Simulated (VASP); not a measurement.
# SiO2 (P6_322) in VASP: further runs

SiO2 is run at these levels: LDA; tasks: single point, relaxation of cell and atoms.

Everything below comes from runs of VASP 6.6.1. Logs are shortened: lines on timing, memory, paths and dates and some standing lists are left out, and cuts for length are marked.

## 1. The cell of the first run

The structure is hexagonal, space group P6_322 (No. 182). The conventional cell has a = 5.165 Å, b = 5.165 Å, c = 8.490 Å, α = 90.00°, β = 90.00°, γ = 120.00°. Within 2.1 Å of Si (site symmetry 3) lie 4 O at 1.60 to 1.61 Å. Within 2.1 Å of O (site symmetry 2) lie 2 Si at 1.61 Å. O (site symmetry 32) has 2 Si at 1.60 Å within 2.1 Å.

## 2. Single point, LDA (biaxial strain in the a-b plane: +3.0 %, then relaxed in part)

Input file INCAR:

```
ALGO     = Normal         # electronic algorithm
EDIFF    = 1E-7           # SCF threshold, eV
ENCUT    = 520            # plane-wave cutoff, eV
GGA      = CA             # functional
ISIF     = 2              # what is computed and relaxed
ISMEAR   = 0              # smearing method
LASPH    = T              # aspherical terms in the spheres
LCHARG   = F              # write CHGCAR
LREAL    = F              # projectors in reciprocal space
LWAVE    = F              # write WAVECAR
NBANDS   = 44             # bands
NELM     = 80             # most SCF steps
PREC     = Accurate       # precision mode
SIGMA    = 0.02           # smearing width, eV
```

Input file KPOINTS:

```
k-points
0
Gamma
  6 6 4
```

Input file POSCAR:

```
SiO2
1.0
    5.1654550948      0.0000000000      0.0000000000
   -2.5827275474      4.4734153342      0.0000000000
    0.0000000000      0.0000000000      8.4904346859
Si O
4 8
Direct
    0.6666666667      0.3333333333      0.9381360102
    0.6666666667      0.3333333333      0.5618639898
    0.3333333333      0.6666666667      0.0618639898
    0.3333333333      0.6666666667      0.4381360102
    0.0000000000      0.4463796320      0.0000000000
    0.4463796320      0.4463796320      0.5000000000
    0.5536203680      0.0000000000      0.5000000000
    0.5536203680      0.5536203680      0.0000000000
    0.0000000000      0.5536203680      0.5000000000
    0.6666666667      0.3333333333      0.7500000000
    0.3333333333      0.6666666667      0.2500000000
    0.4463796320      0.0000000000      0.0000000000
```

Potentials or basis: VASP PAW LDA potentials, release 64 (Si, O).

Command:

```sh
cat potpaw_LDA.64/Si/POTCAR potpaw_LDA.64/O/POTCAR > POTCAR
mpirun -np 1 vasp_std > vasp.out
```

OUTCAR:

```text
EDIFF = 1E-7
   ENCUT = 520
   GGA = CA
   ISIF = 2
   ISMEAR = 0
   LASPH = T
   LREAL = F
   NELM = 80
   PREC = Accurate

 ion  position               nearest neighbor table
   1  0.667  0.333  0.938-  10 1.60   5 1.61  12 1.61   8 1.61
   2  0.667  0.333  0.562-  10 1.60   7 1.61   9 1.61   6 1.61
   3  0.333  0.667  0.062-  11 1.60  12 1.61   5 1.61   8 1.61
   4  0.333  0.667  0.438-  11 1.60   9 1.61   7 1.61   6 1.61
   5  0.000  0.446  0.000-   1 1.61   3 1.61
   6  0.446  0.446  0.500-   4 1.61   2 1.61
   7  0.554  0.000  0.500-   2 1.61   4 1.61
   8  0.554  0.554  0.000-   1 1.61   3 1.61
   9  0.000  0.554  0.500-   4 1.61   2 1.61
  10  0.667  0.333  0.750-   1 1.60   2 1.60
  11  0.333  0.667  0.250-   3 1.60   4 1.60
  12  0.446  0.000  0.000-   3 1.61   1 1.61

  LATTYP: Found a hexagonal cell.
 ALAT       =     5.1654550948
 C/A-ratio  =     1.6436953821

  Lattice vectors:

 A1 = (   5.1654550948,   0.0000000000,   0.0000000000)
 A2 = (  -2.5827275474,   4.4734153342,   0.0000000000)
 A3 = (   0.0000000000,   0.0000000000,   8.4904346859)

Analysis of symmetry for initial positions (statically):
=====================================================================
 Subroutine PRICEL returns:
 Original cell was already a primitive cell.

 Routine SETGRP: Setting up the symmetry group for a
 hexagonal supercell.

 Subroutine GETGRP returns: Found 12 space group operations
 (whereof  6 operations were pure point group operations)
 out of a pool of 24 trial point group operations.

The static configuration has the point symmetry D_3 .
 The point group associated with its full space group is D_6 .

Analysis of symmetry for dynamics (positions and initial velocities):
=====================================================================
 Subroutine PRICEL returns:
 Original cell was already a primitive cell.

 Routine SETGRP: Setting up the symmetry group for a
 hexagonal supercell.

 Subroutine GETGRP returns: Found 12 space group operations
 (whereof  6 operations were pure point group operations)
 out of a pool of 24 trial point group operations.

The dynamic configuration has the point symmetry D_3 .
 The point group associated with its full space group is D_6 .

 Subroutine INISYM returns: Found 12 space group operations
 (whereof  6 operations are pure point group operations),
 and found     1 'primitive' translations

----------------------------------------------------------------------------------------

                                     Primitive cell

  volume of cell :     196.1904

  direct lattice vectors                    reciprocal lattice vectors
     5.165455095  0.000000000  0.000000000     0.193593784  0.111771424  0.000000000
    -2.582727547  4.473415334  0.000000000     0.000000000  0.223542847  0.000000000
     0.000000000  0.000000000  8.490434686     0.000000000  0.000000000  0.117779600

  length of vectors
     5.165455095  5.165455095  8.490434686     0.223542847  0.223542847  0.117779600

  position of ions in fractional coordinates (direct lattice)
     0.666666667  0.333333333  0.938136010
     0.666666667  0.333333333  0.561863990
     0.333333333  0.666666667  0.061863990
     0.333333333  0.666666667  0.438136010
     0.000000000  0.446379632  0.000000000
     0.446379632  0.446379632  0.500000000
     0.553620368  0.000000000  0.500000000
     0.553620368  0.553620368  0.000000000
     0.000000000  0.553620368  0.500000000
     0.666666667  0.333333333  0.750000000
     0.333333333  0.666666667  0.250000000
     0.446379632  0.000000000  0.000000000

  ion indices of the primitive-cell ions
   primitive index   ion index
                 1           1
                 2           2
                 3           3
                 4           4
                 5           5
                 6           6
                 7           7
                 8           8
                 9           9
                10          10
                11          11
                12          12

----------------------------------------------------------------------------------------

 KPOINTS: k-points

Automatic generation of k-mesh.
 Grid dimensions read from file:
 generate k-points for:    6    6    4

 Generating k-lattice:

  Cartesian coordinates                     Fractional coordinates (reciprocal lattice)
     0.032265631  0.018628571  0.000000000     0.166666667  0.000000000  0.000000000
     0.000000000  0.037257141  0.000000000     0.000000000  0.166666667  0.000000000
     0.000000000  0.000000000  0.029444900     0.000000000  0.000000000  0.250000000

  Length of vectors
     0.037257141  0.037257141  0.029444900

  Shift w.r.t. Gamma in fractional coordinates (k-lattice)
     0.000000000  0.000000000  0.000000000

 Subroutine IBZKPT returns following result:
 ===========================================

 Found     21 irreducible k-points:

 Following reciprocal coordinates:
            Coordinates               Weight
  0.000000  0.000000  0.000000      1.000000
  0.166667 -0.000000  0.000000      6.000000
  0.333333 -0.000000  0.000000      6.000000
  0.500000 -0.000000  0.000000      3.000000
  0.166667  0.166667  0.000000      6.000000
  0.333333  0.166667  0.000000     12.000000
[... 13 lines left out ...]
  0.333333  0.166667  0.500000     12.000000
  0.333333  0.333333  0.500000      2.000000
   k-points           NKPTS =     21   k-points in BZ     NKDIM =     21   number of bands    NBANDS=     44
   number of dos      NEDOS =    301   number of ions     NIONS =     12
   total plane-waves  NPLWV = 102400
   dimension x,y,z NGX =    40 NGY =   40 NGZ =   64
   dimension x,y,z NGXF=    80 NGYF=   80 NGZF=  128
   ions per type =               4   8
   NGX,Y,Z   is equivalent  to a cutoff of  12.87, 12.87, 12.53 a.u.
   NGXF,Y,Z  is equivalent  to a cutoff of  25.75, 25.75, 25.06 a.u.
 SYSTEM =  unknown system
   PREC   = accura    normal or accurate (medium, high low for compatibility)
   ISTART =      0    job   : 0-new  1-cont  2-samecut
   ICHARG =      2    charge: 1-file 2-atom 10-const
   ISPIN  =      1    spin polarized calculation?
   LNONCOLLINEAR =      F non collinear calculations
   LSORBIT =      F    spin-orbit coupling
   LASPH  =      T    aspherical Exc in radial PAW
   ENCUT  =  520.0 eV  38.22 Ry    6.18 a.u.   9.60  9.60 15.79*2*pi/ulx,y,z
   NELM   =     80;   NELMIN=  2; NELMDL= -5     # of ELM steps
   EDIFF  = 0.1E-06   stopping-criterion for ELM
   LREAL  =      F    real-space projection
   EDIFFG = 0.1E-05   stopping-criterion for IOM
   NSW    =      0    number of steps for IOM
   IBRION =     -1    ionic relax: 0-MD 1-quasi-New 2-CG
   NFREE  =      0    steps in history (QN), initial steepest desc. (CG)
   ISIF   =      2    stress and relaxation
   ISYM   =      2    0-nonsym 1-usesym 2-fastsym
   POTIM  = 0.5000    time-step for ionic-motion
   TEBEG  =    0.0;   TEEND  =   0.0 temperature during run
   PSTRESS=    0.0 pullay stress
   NELECT =      64.0000    total number of electrons
   NUPDOWN=      -1.0000    fix difference up-down
   EMIN   =  10.00;   EMAX   =-10.00  energy-range for DOS
   EFERMI =   0.00;   METHOD = LEGACY
   ISMEAR =     0;   SIGMA  =   0.02  broadening in eV -4-tet -1-fermi 0-gaus
   EFERMI_NEDOS =   21; number of points for ismear=-14 and -15
   IALGO  =     38    algorithm
   IMIX   =      4    mixing-type and parameters
     AMIX     =   0.40;   BMIX     =  1.00
     AMIX_MAG =   1.60;   BMIX_MAG =  1.00
  volume/ion in A,a.u.               =      16.35       110.33
  Fermi-wavevector in a.u.,A,eV,Ry     =   1.126961  2.129648 17.279960  1.270041
  Thomas-Fermi vector in A             =   2.263645
   LORBIT       =      0    0 simple, 1 ext, 2 COOP (PROOUT), +10 PAW based schemes
   GGA     = CA    functional components
   LHFCALC =     F    Hartree Fock is set to
   AEXX    =    0.0000 exact exchange contribution
   IVDW    =     0    specifies the selected vdW correction
   LEPSILON=     F    determine dielectric tensor
   LRPA    =     F    only Hartree local field effects (RPA)
 non-spin polarized calculation
 Gauss-broadening in eV      SIGMA  =   0.02
  energy-cutoff  :      520.00
  volume of cell :      196.19
 maximum number of plane-waves:      5324
 NGX is ok and might be reduce to    40

 number of electron      63.9999980 magnetization

 Free energy of the ion-electron system (eV)
  ---------------------------------------------------
  ext. energy  EPLUGINS =         0.00000000
  ---------------------------------------------------
  free energy    TOTEN  =      -103.67625120 eV

  energy without entropy =     -103.67625120  energy(sigma->0) =     -103.67625120

 E-fermi :  -0.8301     XC(G=0):  -8.1808

 val. band max:       -0.9370735855   @ k =   0.5000  -0.0000   0.0000
 cond. band min:       4.4193046398   @ k =   0.0000   0.0000   0.0000
 fundamental gap:      5.3563782253
 Fermi energy:        -0.8300807465

 k-point     1 :       0.0000    0.0000    0.0000
  band No.  band energies     occupation
      1     -20.1572      2.00000
      2     -19.7285      2.00000
      3     -18.7190      2.00000
      4     -18.0461      2.00000
      5     -18.0461      2.00000
      6     -18.0309      2.00000
[... 36 lines left out ...]
     43      10.5414      0.00000
     44      10.7374      0.00000

 k-point     2 :       0.1667   -0.0000    0.0000
  band No.  band energies     occupation
      1     -20.0857      2.00000
      2     -19.6495      2.00000
      3     -18.8201      2.00000
      4     -18.1655      2.00000
      5     -18.0505      2.00000
      6     -18.0502      2.00000
[... 885 lines left out ...]
 k-point    21 :       0.3333    0.3333    0.5000
  band No.  band energies     occupation
      1     -19.5013      2.00000
      2     -19.5013      2.00000
      3     -19.0021      2.00000
      4     -19.0021      2.00000
      5     -18.0656      2.00000
      6     -18.0656      2.00000
[... 36 lines left out ...]
     43       9.9446      0.00000
     44       9.9446      0.00000

------------------------ aborting loop because EDIFF is reached ----------------------------------------

  FORCE on cell =-STRESS in cart. coord.  units (eV):
  Direction    XX          YY          ZZ          XY          YZ          ZX
  --------------------------------------------------------------------------------------
  -------------------------------------------------------------------------------------
  Total       -1.1794565     -1.1794565      0.5681548      0.0000000      0.0000000      0.0000000
  in kB       -9.6319625     -9.6319625      4.6398032      0.0000000      0.0000000      0.0000000
  external PRESSURE =      -4.8747073 kB  Pullay stress =       0.0000000 kB

 VOLUME and BASIS-vectors are now :
 -----------------------------------------------------------------------------
  energy-cutoff  :      520.00
  volume of cell :      196.19
      direct lattice vectors                 reciprocal lattice vectors
     5.165455095  0.000000000  0.000000000     0.193593784  0.111771424  0.000000000
    -2.582727547  4.473415334  0.000000000     0.000000000  0.223542847  0.000000000
     0.000000000  0.000000000  8.490434686     0.000000000  0.000000000  0.117779600

 POSITION                                       TOTAL-FORCE (eV/Angst)
 -----------------------------------------------------------------------------------
      2.58273      1.49114      7.96518         0.000000     -0.000000     -0.004902
      2.58273      1.49114      4.77047         0.000000     -0.000000      0.004902
     -0.00000      2.98228      0.52525         0.000000     -0.000000      0.004902
     -0.00000      2.98228      3.71997         0.000000     -0.000000     -0.004902
     -1.15288      1.99684      0.00000         0.005925     -0.010263      0.000000
      1.15288      1.99684      4.24522        -0.005925     -0.010263      0.000000
      2.85970      0.00000      4.24522         0.011850     -0.000000      0.000000
      1.42985      2.47657      0.00000         0.005925      0.010263      0.000000
     -1.42985      2.47657      4.24522        -0.005925      0.010263      0.000000
      2.58273      1.49114      6.36783         0.000000     -0.000000      0.000000
     -0.00000      2.98228      2.12261         0.000000     -0.000000      0.000000
      2.30575      0.00000      0.00000        -0.011850     -0.000000      0.000000
 -----------------------------------------------------------------------------------
    total drift:                               -0.000000      0.000000      0.000000

  FREE ENERGIE OF THE ION-ELECTRON SYSTEM (eV)
  ---------------------------------------------------
  free  energy   TOTEN  =      -103.6762512021 eV

  energy  without entropy=     -103.6762512021  energy(sigma->0) =     -103.67625120
```

Wall time 4.1 min (1 thread of Intel Xeon Platinum 8259CL at 2.50GHz (Skylake/Cascade Lake), shared host); peak memory 0.31 GiB.

Results:

```
Free energy            : -103.6763 eV
Pressure               : -0.5 GPa
Largest force          : 0.012 eV/Å
Band gap on the k mesh : 5.36 eV (least direct gap 5.37 eV)
```

Forces in eV/Å, atoms in the order of the input:
```
Si   0.000  0.000 -0.005
Si   0.000  0.000  0.005
Si   0.000  0.000  0.005
Si   0.000  0.000 -0.005
O    0.006 -0.010  0.000
O   -0.006 -0.010  0.000
O    0.012  0.000  0.000
O    0.006  0.010  0.000
O   -0.006  0.010  0.000
O    0.000  0.000  0.000
O    0.000  0.000  0.000
O   -0.012  0.000  0.000
```

Caveat: the cell differs from its parent crystal (biaxial strain in the a-b plane: +3.0 %, then relaxed in part).

## 3. Relaxation of cell and atoms, LDA, target pressure 15 GPa, at which the enthalpy is minimised

This run uses another cell than the first one, of 12.12 Å³/atom.

Input file INCAR:

```
  ALGO = Normal
  EDIFF = 1E-7
  EDIFFG = -0.008
  ENCUT = 600
  GGA = CA
  IBRION = 2
  ISIF = 3
  ISMEAR = 0
  LASPH = True
  LCHARG = False
  LREAL = False
  LWAVE = False
  NELM = 100
  NSW = 70
  PREC = Accurate
  PSTRESS = 150.0
  SIGMA = 0.02
```

KPOINTS is that of step 2.

Input file POSCAR:

```
SiO2
1.0
    4.5113724343      0.0000000000      0.0000000000
   -2.2556862171      3.9069631340      0.0000000000
    0.0000000000      0.0000000000      8.2510927852
Si O
4 8
Direct
    0.6666666667      0.3333333333      0.9360848936
    0.6666666667      0.3333333333      0.5639151064
    0.3333333333      0.6666666667      0.0639151064
    0.3333333333      0.6666666667      0.4360848936
    0.0000000000      0.3512223748      0.0000000000
    0.3512223748      0.3512223748      0.5000000000
    0.6487776252      0.0000000000      0.5000000000
    0.6487776252      0.6487776252      0.0000000000
    0.0000000000      0.6487776252      0.5000000000
    0.6666666667      0.3333333333      0.7500000000
    0.3333333333      0.6666666667      0.2500000000
    0.3512223748      0.0000000000      0.0000000000
```

Potentials or basis: VASP PAW LDA potentials, release 64 (Si, O).

Command:

```sh
cat potpaw_LDA.64/Si/POTCAR potpaw_LDA.64/O/POTCAR > POTCAR
mpirun -np 1 vasp_std > vasp.out
```

It took 30 min on 1 thread of Oxide Virtual Turin-like, shared host; peak memory 0.25 GiB.

The run converged. Its results:

```yaml
Free_energy: -102.4016 eV
Relaxed_volume: 12.33 Å³/atom
Relaxed_cell: a = 4.508 Å, b = 4.508 Å, c = 8.405 Å, α = 90.00°, β = 90.00°, γ = 120.00°
Space_group_after_relaxing_to_0.1_Å: P6_322 (No. 182)
Energy_change_on_relaxing_the_run_minimises_the_enthalpy: -55.4 meV/atom
Ionic_steps: 20
Pressure_after_relaxing: 15.0 GPa
Largest_force_after_relaxing: 0.008 eV/Å
Band_gap_on_the_k_mesh: 5.58 eV (least direct gap 5.74 eV)
```

Forces on the atoms (eV/Å):
```
Si   0.000  0.000  0.002
Si   0.000  0.000 -0.002
Si   0.000  0.000 -0.002
Si   0.000  0.000  0.002
O    0.004 -0.007  0.000
O   -0.004 -0.007  0.000
O    0.008  0.000  0.000
O    0.004  0.007  0.000
O   -0.004  0.007  0.000
O    0.000  0.000  0.000
O    0.000  0.000  0.000
O   -0.008  0.000  0.000
```

The path:
```csv
step,energy change (eV),largest force (eV/Å),pressure (GPa),volume (Å³)
1,0.0000,1.4805,28.15,145.43
2,-0.9031,1.8616,-8.33,167.39
3,-0.9960,0.2169,13.55,152.20
4,-0.9709,0.2626,14.07,151.93
5,-0.9031,0.5985,14.06,151.00
6,-0.9123,0.5173,14.06,151.10
7,-0.8746,0.4523,14.21,150.55
8,-0.7490,0.2524,14.69,148.92
9,-0.4307,0.2490,15.81,145.69
10,-0.6561,0.1230,15.06,147.86
11,-0.6457,0.1086,15.09,147.75
12,-0.6578,0.0167,15.01,147.88
13,-0.6601,0.0121,14.99,147.90
14,-0.6640,0.0053,14.99,147.94
15,-0.6723,0.0193,14.97,148.03
16,-0.6716,0.0181,14.97,148.02
17,-0.6706,0.0096,14.97,148.01
18,-0.6702,0.0171,14.97,148.00
19,-0.6687,0.0132,14.98,147.99
20,-0.6644,0.0080,14.99,147.94
```

Final structure:
```
Si O
1.0
     4.50840    0.00000    0.00000
    -2.25420    3.90439    0.00000
     0.00000    0.00000    8.40458
Si O
4 8
Direct
  0.66667 0.33333 0.93603
  0.66667 0.33333 0.56397
  0.33333 0.66667 0.06397
  0.33333 0.66667 0.43603
  0.00000 0.33534 0.00000
  0.33534 0.33534 0.50000
  0.66466 0.00000 0.50000
  0.66466 0.66466 0.00000
  0.00000 0.66466 0.50000
  0.66667 0.33333 0.75000
  0.33333 0.66667 0.25000
  0.33534 0.00000 0.00000
```

Levels at points of the mesh, in eV from the valence-band top:
```
           k point  band 29  band 30  band 31  band 32  band 33  band 34  band 35  band 36
(0.00, 0.00, 0.00)    -0.49    -0.49    -0.16    -0.16     5.58     8.29     8.37     9.75
(0.50, 0.00, 0.00)    -0.99    -0.84    -0.78    -0.26     8.01     8.82     8.91     9.09
(0.00, 0.00, 0.50)    -0.56    -0.56    -0.04    -0.04     6.49     6.49     9.33     9.33
(0.50, 0.00, 0.50)    -0.85    -0.85    -0.62    -0.62     8.41     8.41     9.11     9.11
```

Caveat: the cell is relaxed towards a set pressure, so the run minimises the enthalpy, not the energy.
